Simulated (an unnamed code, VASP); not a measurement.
Two plane-wave programs on TiAl3

File INCAR:

```
SYSTEM = TiAl3
PREC     = Accurate       ! precision mode
ENCUT    = 500            ! plane-wave cutoff, eV
EDIFF    = 1E-6           ! SCF threshold, eV
ISMEAR   = 0              ! smearing method
SIGMA    = 0.1            ! smearing width, eV
LREAL    = .FALSE.        ! projectors in reciprocal space
LASPH    = .TRUE.         ! aspherical terms in the spheres
NELM     = 120            ! most SCF steps
ALGO     = Normal         ! electronic algorithm
ISIF     = 2              ! what is computed and relaxed
LWAVE    = .FALSE.        ! write WAVECAR
LCHARG   = .FALSE.        ! write CHGCAR
GGA      = PS             ! functional
NBANDS   = 18             ! bands
GGA_COMPAT= .FALSE.
```

The input KPOINTS:

```
Automatic mesh
0
G
  7 5 5
  0 0 0
```

The input POSCAR:

```
TiAl3
1.0
    2.8396770000      0.0000000000      0.0000000000
    0.0000000000      4.6812640000      0.0000000000
    0.0000000000      0.0000000000      4.9007420000
Ti Al
1 3
Direct
    0.0000000000      0.5000000000      0.1659160000
    0.5000000000      0.5000000000      0.6672710000
    0.5000000000      0.0000000000      0.3309120000
    0.0000000000      0.0000000000      0.8359000000
```

Input for the unnamed code:

```yaml
crystal:
  lattice:
    - [2.839677, 0.0, 0.0]
    - [0.0, 4.681264, 0.0]
    - [0.0, 0.0, 4.900742]
  atoms:
    - { symbol: Ti, position: [0.0, 0.5, 0.165916] }
    - { symbol: Al, position: [0.5, 0.5, 0.667271] }
    - { symbol: Al, position: [0.5, 0.0, 0.330912] }
    - { symbol: Al, position: [0.0, 0.0, 0.8359] }
basis:
  ecutwfc: 420
kpoints:
  mp_grid: { grid: [7, 5, 5] }
hamiltonian:
  xc: pbesol
scf:
  occupations: { method: gaussian, width: 0.1 }
output:
  forces: true
  stress: true
  eigenvalues: true
```

Alike in both runs: task single point; functional PBEsol; k mesh 7 × 5 × 5; occupations gaussian, width 0.1 eV; no spin polarisation.

|  | VASP | unnamed code |
| --- | --- | --- |
| version | VASP 6.6.1 | unnamed code |
| potentials or method | VASP PAW PBE potentials, release 64 (Ti_sv, Al) | scalar-relativistic, plane waves, PAW |
| plane-wave cutoff (eV) | 500 | 420 |
| valence electrons in the cell | 21 | 21 |

The unnamed code gave:

```
gap on the k mesh at the Fermi level (eV)                     : none
pressure (GPa)                                                : -2.5
traceless stress, the component that is largest in VASP (GPa) : 0.52
rms of the force components (eV/Å)                            : 0.015
```

Question: What did VASP give for the same quantities?

Answer: gap on the k mesh at the Fermi level (eV): none; pressure (GPa): -2.4; traceless stress, the component that is largest in VASP (GPa): 0.52; rms of the force components (eV/Å): 0.015.

VASP's potentials were made for PBE, not for PBEsol. Atom by atom the forces differ by 0.001 eV/Å (rms over components). A gap of «none» marks a metal or a gap that the smearing closes. With one functional, cell and mesh, what is left measures potentials, basis and numerics.

Time and hardware:

- unnamed code: 2.7 s of wall time on 1 thread of a virtual AMD Turin (Zen 5), started by `dft run input.yaml --threads 1 --pin off --max-ram 2560MiB --backend cpu --events-out ev --progress --plain --runs-dir out`.

Each run was timed once on a host shared with other jobs, which can slow it. A time includes anything else that the run computed. The unnamed code was a development build.
